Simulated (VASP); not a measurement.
**ZnO: single point with PBE**

The system is ZnO.

```
CELL_PARAMETERS angstrom
3.24931 0.00000 0.00000
-1.62465 2.81398 0.00000
0.00000 0.00000 5.20571
ATOMIC_POSITIONS crystal
Zn 0.33333 0.66667 0.50000
Zn 0.66667 0.33333 0.00000
O 0.66667 0.33333 0.37901
O 0.33333 0.66667 0.87901
```

```
Program                : VASP 6.6.1
Task                   : single point
Functional             : PBE
Potentials or basis    : VASP PAW PBE potentials, release 64 (Zn, O)
Cutoff                 : 600 eV
k mesh                 : 9 × 9 × 5
Occupations            : fermi-dirac, width 0.1 eV
Spin                   : no spin polarisation
Dipole correction      : no
Further INCAR settings : ALGO = Normal; EDIFF = 1e-06; NBANDS = 26
```

```yaml
Pressure: 5.8 GPa
Largest_force: 0.074 eV/Å
Band_gap_on_the_k_mesh: 0.79 eV
```

Forces in eV/Å, atoms in the order of the input:
```
Zn   0.000  0.000 -0.074
Zn   0.000  0.000 -0.074
O    0.000  0.000  0.074
O    0.000  0.000  0.074
```

Stress tensor (GPa, compression positive):
```
5.24 0.00 0.00
0.00 5.24 0.00
0.00 0.00 7.00
```

Levels at points of the mesh, in eV from the valence-band top:
```
           k point  band 14  band 15  band 16  band 17  band 18  band 19  band 20  band 21  band 22  band 23
(0.00, 0.00, 0.00)    -0.81    -0.81    -0.07     0.00     0.00     0.79     5.21     8.26    12.85    12.85
```

Wall time 78 s on 1 thread of Intel Xeon 8481C, with other jobs on the host, peak memory 0.2 GiB.

Caveat: the cell stands under pressure; semilocal functionals underestimate gaps, and a narrow one can read as zero.
